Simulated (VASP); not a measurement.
A run of VASP 6.6.1:

INCAR

```
SYSTEM = Si
ALGO = Normal
EDIFF = 1E-6
ENCUT = 400
GGA = PS
GGA_COMPAT = .FALSE.
ISIF = 2
ISMEAR = 0
LASPH = .TRUE.
LCHARG = .FALSE.
LREAL = .FALSE.
LWAVE = .FALSE.
NBANDS = 48
NELM = 120
PREC = Accurate
SIGMA = 0.05
```

File KPOINTS:

```
k-points
0
G
  2 2 2
  0 0 0
```

File POSCAR:

```
Si
1.0
    0.0000000000      5.4300000000      5.4300000000
    5.4300000000      0.0000000000      5.4300000000
    5.4300000000      5.4300000000      0.0000000000
Si
17
Direct
    0.0089788214      0.0086082873     -0.0191478821
    0.1282696133      0.1278644567      0.1191662983
   -0.0209585635     -0.0213375691      0.4882675875
    0.1046037753      0.1042313996      0.6139081952
    0.0098010129      0.4991135359      0.0081439227
    0.1436974217      0.6180600368      0.1274583794
    0.0079279926      0.4714366483      0.5179156538
    0.1278857274      0.6093930939      0.6369339779
    0.4995241252      0.0093773481      0.0081265193
    0.6184496317      0.1433153775      0.1274232965
    0.4718201657      0.0075452118      0.5178560773
    0.6097633517      0.1274806630      0.6369136280
    0.5119515654      0.5115616943      0.0207298343
    0.6367350829      0.6363118785      0.1451558932
    0.4992318600      0.4988255985      0.5182186004
    0.6180838858      0.6177126151      0.6527065378
    0.8440168508      0.8436144567      0.3525081952
```

Potentials or basis: VASP PAW PBE potentials, release 64 (Si).

The run is started by

```console
$ cat potpaw_PBE.64/Si/POTCAR > POTCAR
$ mpirun -np 1 vasp_std > vasp.out
```

Hardware: 1 thread of Intel Xeon 8481C (shared host).

Task: How long does it take, and how much memory?

Result: It took 97 s on 1 thread of Intel Xeon 8481C (shared host), peak memory 0.34 GiB. Counts: scf iterations 13, k points 8.
